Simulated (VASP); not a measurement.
Write the native input for VASP 6.6.1 that does the following.

```
Task                   : single point
Functional             : PBE
Dispersion             : D3(BJ)
Potentials or basis    : VASP PAW PBE potentials, release 64 (Zr_sv, O)
Cutoff                 : 520 eV
k mesh                 : 9 × 9 × 1
Occupations            : gaussian, width 0.02 eV
Spin                   : no spin polarisation
Dipole correction      : yes
Further INCAR settings : ALGO = Normal; EDIFF = 1e-06; NBANDS = 19; NELMDL = -8
```

The structure of ZrO2 lies in POSCAR:

```
ZrO2
1.0
    3.1360000000      0.0000000000      0.0000000000
   -1.5680000000      2.7158556663      0.0000000000
    0.0000000000      0.0000000000     32.0000000000
Zr O
1 2
Direct
    0.0000000000      0.0000000000      0.5000000000
    0.3333333333      0.6666666667      0.5294531250
    0.6666666667      0.3333333333      0.4705468750
```

These files were run (other wordings do the same):

INCAR

```
PREC = Accurate
ENCUT = 520
EDIFF = 1E-6
ISMEAR = 0
SIGMA = 0.02
LREAL = False
LASPH = True
NELM = 120
ALGO = Normal
ISIF = 2
LWAVE = False
LCHARG = False
LDIPOL = True
IDIPOL = 3
DIPOL = 0.5 0.5 0.500
GGA = PE
IVDW = 12
NBANDS = 19
GGA_COMPAT = False
NELMDL = -8
```

KPOINTS

```
regular mesh
0
Gamma
  9 9 1
```

Potentials or basis: VASP PAW PBE potentials, release 64 (Zr_sv, O).

Launch:

```console
$ cat potpaw_PBE.64/Zr_sv/POTCAR potpaw_PBE.64/O/POTCAR > POTCAR
$ mpirun -np 1 vasp_std > vasp.out
```

Results of the run:

```json
{
  "Largest force": "1.737 eV/Å",
  "Band gap on the k mesh": "5.01 eV (least direct gap 5.20 eV)",
  "Dispersion energy per atom": "-0.132 eV"
}
```

Run time: 100 s on 1 thread of Intel(R) Xeon(R) Processor (Emerald Rapids), with other jobs on the host, peak memory 0.4 GiB.
